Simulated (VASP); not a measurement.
# NaGa12O18 (a cell with a defect) in VASP: single point with PBE

Aim: the single point of NaGa12O18 (a cell with a defect) with PBE.

All numbers are computed with VASP 6.6.1; they aren't measurements. Logs are shortened: lines on timing, memory, paths and dates and some standing lists are left out, and cuts for length are marked.

## (1) The cell of the first run

The cell holds a defect, 31 atoms: a = 9.250 Å, b = 5.877 Å, c = 6.416 Å, α = 103.29°, β = 103.90°, γ = 90.00°.

## (2) Single point, PBE

Input file INCAR:

```
SYSTEM = NaGa12O18
PREC = Accurate
ENCUT = 520
EDIFF = 1E-7
ISMEAR = -1
SIGMA = 0.01
LREAL = Auto
LASPH = .True.
NELM = 100
ALGO = Normal
ISIF = 2
LWAVE = .False.
LCHARG = .False.
GGA = PE
NELECT = 270.0
NBANDS = 156
```

Input file KPOINTS:

```
Automatic mesh
0
Gamma
  2 2 2
  0.5 0.5 0.5
```

Input file POSCAR:

```
NaGa12O18
1.0
    0.0000000000      9.2496621800      0.0000000000
   -1.3977182400      0.0000000000      5.7085775500
    6.2279771500     -1.5416103600      0.0067278600
Ga O Na
12 18 1
Direct
    0.1178265400      0.6457434000      0.6822737100
    0.2316492100      0.3066546200      0.3075123400
    0.3096115700      0.1946080900      0.8160198600
    0.0219293900      0.7855059600      0.1163386700
    0.4426017700      0.6856674400      0.6770968400
    0.5561373700      0.3062549900      0.3169290000
    0.6308781700      0.2059560600      0.8106459500
    0.3678804500      0.7867534400      0.1835492400
    0.7667132800      0.6867883700      0.6863379800
    0.8814078900      0.3463339900      0.3115364300
    0.9765348400      0.2087817600      0.8754363300
    0.6891999100      0.7976847900      0.1780266800
    0.1804020000      0.7208829300     -0.0008081800
    0.1778322300      0.2656059200      0.9908150000
    0.2741265400      0.4177786600      0.6365737400
    0.0433220800      0.5928373900      0.3425095600
    0.0470938500      0.1165783500      0.2469214800
    0.2694631700      0.8831710000      0.6609298800
    0.4981973600      0.7389727600      0.0007140700
    0.5006193300      0.2539059800      0.9934037400
    0.6055343100      0.4357367300      0.6473571600
    0.3933345100      0.5567890500      0.3466070200
    0.3940626200      0.0996443600      0.3286030900
    0.6044161100      0.8930757300      0.6651317200
    0.8207187100      0.7246346500      0.0028175200
    0.8185608700      0.2691272700      0.9945424000
    0.9559432900      0.3988956700      0.6508390700
    0.7251798900      0.5746371000      0.3576701100
    0.7293593200      0.1090301500      0.3331689200
    0.9520216200      0.8757399600      0.7486353300
    0.9996867600      0.9942707800      0.4967404600
```

Potentials or basis: VASP PAW PBE potentials, release 64 (Ga_d, O, Na_pv).

Launch:

```console
cat potpaw_PBE.64/Ga_d/POTCAR potpaw_PBE.64/O/POTCAR potpaw_PBE.64/Na_pv/POTCAR > POTCAR
mpirun -np 1 vasp_std > vasp.out
```

OUTCAR:

```text
SYSTEM = NaGa12O18
   PREC = Accurate
   ENCUT = 520
   EDIFF = 1E-7
   ISMEAR = -1
   LREAL = Auto
   LASPH = .True.
   NELM = 100
   ISIF = 2
   GGA = PE
   NELECT = 270.0

 ion  position               nearest neighbor table
   1  0.118  0.646  0.682-  13 1.92  15 2.00  27 2.03  18 2.03  16 2.07  30 2.10  31 2.70
   2  0.232  0.307  0.308-  14 1.93  23 1.93  17 1.95  15 2.00  22 2.03  16 2.43
   3  0.310  0.195  0.816-  14 1.83  20 1.84  18 1.86  15 1.91
   4  0.022  0.786  0.116-  13 1.80  25 1.83  17 1.92  16 2.01  31 2.52
   5  0.443  0.686  0.677-  24 1.96  19 1.97  18 1.97  22 2.02  21 2.12  15 2.14
   6  0.556  0.306  0.317-  23 1.96  20 1.96  29 1.97  21 2.02  22 2.12  28 2.15
   7  0.631  0.206  0.811-  26 1.83  24 1.85  20 1.85  21 1.87
   8  0.368  0.787  0.184-  13 1.83  23 1.85  19 1.85  22 1.87
   9  0.767  0.687  0.686-  24 1.93  25 1.93  30 1.95  28 2.00  21 2.03
  10  0.881  0.346  0.312-  26 1.92  28 2.00  16 2.03  29 2.03  27 2.07  17 2.10  31 2.72
  11  0.977  0.209  0.875-  26 1.80  14 1.83  30 1.93  27 1.99  31 2.53
  12  0.689  0.798  0.178-  25 1.83  19 1.84  29 1.86  28 1.92
  13  0.180  0.721  0.999-   4 1.80   8 1.83   1 1.92
  14  0.178  0.266  0.991-  11 1.83   3 1.83   2 1.93
  15  0.274  0.418  0.637-   3 1.91   1 2.00   2 2.00   5 2.14
  16  0.043  0.593  0.343-   4 2.01  10 2.03   1 2.07   2 2.43
  17  0.047  0.117  0.247-   4 1.92   2 1.95  31 2.04  10 2.10
  18  0.269  0.883  0.661-   3 1.86   5 1.97   1 2.03
  19  0.498  0.739  0.001-  12 1.84   8 1.85   5 1.97
  20  0.501  0.254  0.993-   3 1.84   7 1.85   6 1.96
  21  0.606  0.436  0.647-   7 1.87   6 2.02   9 2.03   5 2.12
  22  0.393  0.557  0.347-   8 1.87   5 2.02   2 2.03   6 2.12
  23  0.394  0.100  0.329-   8 1.85   2 1.93   6 1.96
  24  0.604  0.893  0.665-   7 1.85   9 1.93   5 1.96
  25  0.821  0.725  0.003-   4 1.83  12 1.83   9 1.93
  26  0.819  0.269  0.995-  11 1.80   7 1.83  10 1.92
  27  0.956  0.399  0.651-  11 1.99   1 2.03  10 2.07
  28  0.725  0.575  0.358-  12 1.92  10 2.00   9 2.00   6 2.15
  29  0.729  0.109  0.333-  12 1.86   6 1.97  10 2.03
  30  0.952  0.876  0.749-  11 1.93   9 1.95  31 2.04   1 2.10
  31  1.000  0.994  0.497-  17 2.04  30 2.04   4 2.52  11 2.53   1 2.70  10 2.72

  LATTYP: Found a triclinic cell.
 ALAT       =     5.8771994966
 B/A-ratio  =     1.6412011407
 C/A-ratio  =     2.7541529852
 COS(alpha) =     0.0064926560
 COS(beta)  =     0.5439765005
 COS(gamma) =     0.7621873503

  Lattice vectors:

 A1 = (   1.3977182400,   0.0000000000,  -5.7085775500)
 A2 = (   7.6256953900,  -1.5416103600,  -5.7018496900)
 A3 = (  -9.6605178200,  -6.1664414600, -11.4306108200)

Analysis of symmetry for initial positions (statically):
=====================================================================
 Subroutine PRICEL returns:
 Original cell was already a primitive cell.

 Routine SETGRP: Setting up the symmetry group for a
 triclinic supercell.

 Subroutine GETGRP returns: Found  1 space group operations
 (whereof  1 operations were pure point group operations)
 out of a pool of  2 trial point group operations.

The static configuration has the point symmetry C_1 .

Analysis of symmetry for dynamics (positions and initial velocities):
=====================================================================
 Subroutine PRICEL returns:
 Original cell was already a primitive cell.

 Routine SETGRP: Setting up the symmetry group for a
 triclinic supercell.

 Subroutine GETGRP returns: Found  1 space group operations
 (whereof  1 operations were pure point group operations)
 out of a pool of  2 trial point group operations.

The dynamic configuration has the point symmetry C_1 .

 Subroutine INISYM returns: Found  1 space group operations
 (whereof  1 operations are pure point group operations),
 and found     1 'primitive' translations

----------------------------------------------------------------------------------------

                                     Primitive cell

  volume of cell :     328.9392

  direct lattice vectors                    reciprocal lattice vectors
     0.000000000  9.249662180  0.000000000     0.026753887  0.108112056  0.006550563
    -1.397718240  0.000000000  5.708577550    -0.000189185  0.000000000  0.175128666
     6.227977150 -1.541610360  0.006727860     0.160523321  0.000000000  0.039303377

  length of vectors
     9.249662180  5.877199497  6.415941641     0.111565663  0.175128768  0.165264914

  position of ions in fractional coordinates (direct lattice)
     0.117826540  0.645743400  0.682273710
     0.231649210  0.306654620  0.307512340
     0.309611570  0.194608090  0.816019860
     0.021929390  0.785505960  0.116338670
     0.442601770  0.685667440  0.677096840
     0.556137370  0.306254990  0.316929000
[... 23 lines left out ...]
     0.952021620  0.875739960  0.748635330
     0.999686760  0.994270780  0.496740460

  ion indices of the primitive-cell ions
   primitive index   ion index
                 1           1
                 2           2
                 3           3
                 4           4
                 5           5
                 6           6
[... 23 lines left out ...]
                30          30
                31          31

----------------------------------------------------------------------------------------

 KPOINTS: Automatic mesh

Automatic generation of k-mesh.
 Grid dimensions read from file:
 generate k-points for:    2    2    2

 Generating k-lattice:

  Cartesian coordinates                     Fractional coordinates (reciprocal lattice)
     0.013376943  0.054056028  0.003275281     0.500000000  0.000000000  0.000000000
    -0.000094593  0.000000000  0.087564333     0.000000000  0.500000000  0.000000000
     0.080261660  0.000000000  0.019651688     0.000000000 -0.000000000  0.500000000

  Length of vectors
     0.055782831  0.087564384  0.082632457

  Shift w.r.t. Gamma in fractional coordinates (k-lattice)
     0.500000000  0.500000000  0.500000000

 Subroutine IBZKPT returns following result:
 ===========================================

 Found      4 irreducible k-points:

 Following reciprocal coordinates:
            Coordinates               Weight
  0.250000  0.250000  0.250000      2.000000
 -0.250000  0.250000  0.250000      2.000000
  0.250000 -0.250000  0.250000      2.000000
 -0.250000 -0.250000  0.250000      2.000000
   k-points           NKPTS =      4   k-points in BZ     NKDIM =      4   number of bands    NBANDS=    156
   number of dos      NEDOS =    301   number of ions     NIONS =     31
   total plane-waves  NPLWV = 161280
   dimension x,y,z NGX =    70 NGY =   48 NGZ =   48
   dimension x,y,z NGXF=   140 NGYF=   96 NGZF=   96
   ions per type =              12  18   1
   NGX,Y,Z   is equivalent  to a cutoff of  12.58, 13.58, 12.44 a.u.
   NGXF,Y,Z  is equivalent  to a cutoff of  25.16, 27.16, 24.87 a.u.
 SYSTEM =  NaGa12O18
   PREC   = accura    normal or accurate (medium, high low for compatibility)
   ISTART =      0    job   : 0-new  1-cont  2-samecut
   ICHARG =      2    charge: 1-file 2-atom 10-const
   ISPIN  =      1    spin polarized calculation?
   LNONCOLLINEAR =      F non collinear calculations
   LSORBIT =      F    spin-orbit coupling
   LASPH  =      T    aspherical Exc in radial PAW
   ENCUT  =  520.0 eV  38.22 Ry    6.18 a.u.  17.20 10.93 11.93*2*pi/ulx,y,z
   NELM   =    100;   NELMIN=  2; NELMDL= -5     # of ELM steps
   EDIFF  = 0.1E-06   stopping-criterion for ELM
   LREAL  =      T    real-space projection
   EDIFFG = 0.1E-05   stopping-criterion for IOM
   NSW    =      0    number of steps for IOM
   IBRION =     -1    ionic relax: 0-MD 1-quasi-New 2-CG
   NFREE  =      0    steps in history (QN), initial steepest desc. (CG)
   ISIF   =      2    stress and relaxation
   ISYM   =      2    0-nonsym 1-usesym 2-fastsym
   POTIM  = 0.5000    time-step for ionic-motion
   TEBEG  =    0.0;   TEEND  =   0.0 temperature during run
   PSTRESS=    0.0 pullay stress
   NELECT =     270.0000    total number of electrons
   NUPDOWN=      -1.0000    fix difference up-down
   EMIN   =  10.00;   EMAX   =-10.00  energy-range for DOS
   EFERMI =   0.00;   METHOD = LEGACY
   ISMEAR =    -1;   SIGMA  =   0.01  broadening in eV -4-tet -1-fermi 0-gaus
   EFERMI_NEDOS =   21; number of points for ismear=-14 and -15
   IALGO  =     38    algorithm
   IMIX   =      4    mixing-type and parameters
     AMIX     =   0.40;   BMIX     =  1.00
     AMIX_MAG =   1.60;   BMIX_MAG =  1.00
  volume/ion in A,a.u.               =      10.61        71.61
  Fermi-wavevector in a.u.,A,eV,Ry     =   1.532819  2.896608 31.967351  2.349534
  Thomas-Fermi vector in A             =   2.639972
   LORBIT       =      0    0 simple, 1 ext, 2 COOP (PROOUT), +10 PAW based schemes
   GGA     = PE    functional components
   LHFCALC =     F    Hartree Fock is set to
   AEXX    =    0.0000 exact exchange contribution
   IVDW    =     0    specifies the selected vdW correction
   LEPSILON=     F    determine dielectric tensor
   LRPA    =     F    only Hartree local field effects (RPA)
 non-spin polarized calculation
  energy-cutoff  :      520.00
  volume of cell :      328.94
 maximum number of plane-waves:      8867
 NGX is ok and might be reduce to    70

 number of electron     269.9999996 magnetization

 Free energy of the ion-electron system (eV)
  ---------------------------------------------------
  ext. energy  EPLUGINS =         0.00000000
  ---------------------------------------------------
  free energy    TOTEN  =      -184.80497810 eV

  energy without entropy =     -184.80497810  energy(sigma->0) =     -184.80497810

 E-fermi :   3.9740     XC(G=0): -11.4969

 val. band max:        3.6819315015   @ k =   0.2500   0.2500   0.2500
 cond. band min:       7.0588465115   @ k =  -0.2500  -0.2500   0.2500
 fundamental gap:      3.3769150100
 Fermi energy:         3.9740177981

 k-point     1 :       0.2500    0.2500    0.2500
  band No.  band energies     occupation
      1     -17.8801      2.00000
      2     -17.7017      2.00000
      3     -17.6513      2.00000
      4     -14.7155      2.00000
      5     -14.5638      2.00000
      6     -14.3582      2.00000
[... 589 lines left out ...]
    146      10.8002      0.00000
    147      10.9223      0.00000
 [bands above 147 left out]

------------------------ aborting loop because EDIFF is reached ----------------------------------------

  FORCE on cell =-STRESS in cart. coord.  units (eV):
  Direction    XX          YY          ZZ          XY          YZ          ZX
  --------------------------------------------------------------------------------------
  -------------------------------------------------------------------------------------
  Total        7.0610938      5.8983445     -4.2348176     -3.9878710     -1.4606493      1.8725782
  in kB       34.3927514     28.7293021    -20.6266951    -19.4238824     -7.1144427      9.1208414
  external PRESSURE =      14.1651195 kB  Pullay stress =       0.0000000 kB

 VOLUME and BASIS-vectors are now :
 -----------------------------------------------------------------------------
  energy-cutoff  :      520.00
  volume of cell :      328.94
      direct lattice vectors                 reciprocal lattice vectors
     0.000000000  9.249662180  0.000000000     0.026753887  0.108112056  0.006550563
    -1.397718240  0.000000000  5.708577550    -0.000189185  0.000000000  0.175128666
     6.227977150 -1.541610360  0.006727860     0.160523321  0.000000000  0.039303377

 POSITION                                       TOTAL-FORCE (eV/Angst)
 -----------------------------------------------------------------------------------
      3.34662      0.03806      3.69087         0.015478      0.007585      0.012030
      1.48656      1.66861      1.75263        -0.001478     -0.030417      0.010583
      4.81015      1.60582      1.11643        -0.008072     -0.000120     -0.015001
     -0.37336      0.02349      4.48490        -0.003237      0.025110     -0.032501
      3.25857      3.05010      3.91874        -0.004589      0.011002      0.009153
      1.54577      4.65550      1.75041        -0.001399     -0.005860      0.001898
[... 23 lines left out ...]
      3.43845      7.65177      5.00427         0.015925      0.026171     -0.005850
      1.70398      8.48098      5.67921        -0.004137     -0.008207      0.011424
 -----------------------------------------------------------------------------------
    total drift:                                0.013762      0.002767      0.011410

  FREE ENERGIE OF THE ION-ELECTRON SYSTEM (eV)
  ---------------------------------------------------
  free  energy   TOTEN  =      -184.8049780990 eV

  energy  without entropy=     -184.8049780990  energy(sigma->0) =     -184.80497810
```

Wall time 14 min (1 thread of Intel Xeon 8481C, shared host); peak memory 0.45 GiB.

Results:

```yaml
Free_energy: -184.8050 eV
Largest_force: 0.047 eV/Å
```

Forces in eV/Å, atoms in the order of the input:
```
Ga   0.015  0.008  0.012
Ga  -0.001 -0.030  0.011
Ga  -0.008  0.000 -0.015
Ga  -0.003  0.025 -0.033
Ga  -0.005  0.011  0.009
Ga  -0.001 -0.006  0.002
Ga  -0.014 -0.003 -0.030
Ga   0.007 -0.002  0.025
Ga   0.005  0.031 -0.019
Ga  -0.010  0.001 -0.036
Ga   0.017 -0.027  0.010
Ga   0.003  0.006  0.013
O    0.013  0.017 -0.001
O    0.018 -0.009  0.018
O   -0.021 -0.017 -0.013
O   -0.011  0.030  0.005
O   -0.020 -0.031  0.009
O   -0.023 -0.021  0.027
O   -0.021  0.010 -0.012
O    0.025 -0.008  0.012
O   -0.018 -0.011 -0.019
O    0.020  0.012  0.013
O    0.030  0.004 -0.032
O   -0.030 -0.012  0.035
O   -0.021  0.004 -0.013
O   -0.009 -0.008  0.015
O    0.008 -0.030  0.004
O    0.019  0.009  0.016
O    0.024  0.028 -0.020
O    0.016  0.026 -0.006
Na  -0.004 -0.008  0.011
```

Caveat: the k points lie up to 0.55 Å⁻¹ apart; the cell carries a net charge on a neutralising background, which shifts energy and pressure; the cell is charged against a uniform background, so pressure and absolute levels hang on convention.
